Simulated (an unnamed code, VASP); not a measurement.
**ZrTeSe: VASP beside the unnamed code**

The input INCAR:

```
SYSTEM = ZrTeSe
  PREC = Accurate
  ENCUT = 400
  EDIFF = 1E-6
  ISMEAR = 0
  SIGMA = 0.05
  LREAL = .False.
  LASPH = .True.
  NELM = 120
  ALGO = Normal
  ISIF = 2
  LWAVE = .False.
  LCHARG = .True.
  LDIPOL = .True.
  IDIPOL = 3
  DIPOL = 0.5 0.5 0.258
  GGA = PE
  IVDW = 12
  LELF = .True.
  LVHAR = .True.
  LVACPOTAV = .True.
  NBANDS = 19
  GGA_COMPAT = .False.
  NELMDL = -8
```

The input KPOINTS:

```
regular mesh
0
Gamma
  9 9 1
  0 0 0
```

Contents of POSCAR:

```
ZrTeSe
1.0
    3.7665602088      0.0000000000      0.0000000000
   -1.8832801044      3.2619368257      0.0000000000
    0.0000000000      0.0000000000     24.5974555695
Zr Se Te
1 1 1
Direct
    0.0000000000      0.0000000000      0.2632163291
    0.3333333333      0.6666666667      0.3272179011
    0.3333333333      0.6666666667      0.1829457517
```

Input for the unnamed code:

```yaml
crystal:
  lattice:
    - [3.7665602321, 0.0, 0.0]
    - [-1.8832801161, 3.2619368458, 0.0]
    - [0.0, 0.0, 24.5974555228]
  atoms:
    - { symbol: Zr, position: [0.0, 0.0, 0.26321633] }
    - { symbol: Se, position: [0.3333333333, 0.6666666667, 0.3272179008] }
    - { symbol: Te, position: [0.3333333333, 0.6666666667, 0.1829457521] }
basis:
  ecutwfc: 420
kpoints:
  mp_grid: { grid: [9, 9, 1] }
hamiltonian:
  xc: pbe
  dispersion: d3bj
scf:
  occupations: { method: gaussian, width: 0.05 }
output:
  forces: true
  eigenvalues: true
efield:
  axis: 3
  dipole_correction: true
  ramp_width: 0.04
```

Alike in both runs: task single point; functional PBE; dispersion D3(BJ); k mesh 9 × 9 × 1; occupations gaussian, width 0.05 eV; no spin polarisation.

|  | VASP | unnamed code |
| --- | --- | --- |
| version | VASP 6.6.1 | unnamed code |
| potentials or method | VASP PAW PBE potentials, release 64 (Zr_sv, Se, Te), cutoff 400 eV | scalar-relativistic, plane waves, PAW |
| valence electrons in the cell | 24 | 44 |

|  | VASP | unnamed code | unnamed code less VASP |
| --- | --- | --- | --- |
| gap on the k mesh at the Fermi level (eV) | 0.33 | 0.33 | -0.001 |
| least direct gap on the mesh (eV) | 0.64 | 0.64 | 0.000 |
| rms of the force components (eV/Å) | 0.007 | 0.004 | -0.0029 |

Atom by atom the forces differ by 0.009 eV/Å (rms over components). VASP's potentials hold 24 valence electrons a cell and the unnamed code's 44, so a difference there can come from the potentials and not from the codes.

Spin-orbit coupling is off throughout.

Time and hardware:

|  | VASP | unnamed code |
| --- | --- | --- |
| wall time | not given | 11 s |
| run on | 1 core | 1 thread |
| processor | Intel Xeon Platinum 8259CL (Skylake/Cascade Lake) | Intel Xeon Platinum 8259CL (Skylake/Cascade Lake) |
| launch command | `mpirun -np 1 vasp_std > vasp.out` | `dft run input.yaml --threads 1 --pin off --max-ram 3072MiB --backend cpu --events-out ev --progress --plain --runs-dir out` |

Each run was timed once on a shared host, so it is rough. A time includes anything else that the run computed. The unnamed code was a development build.
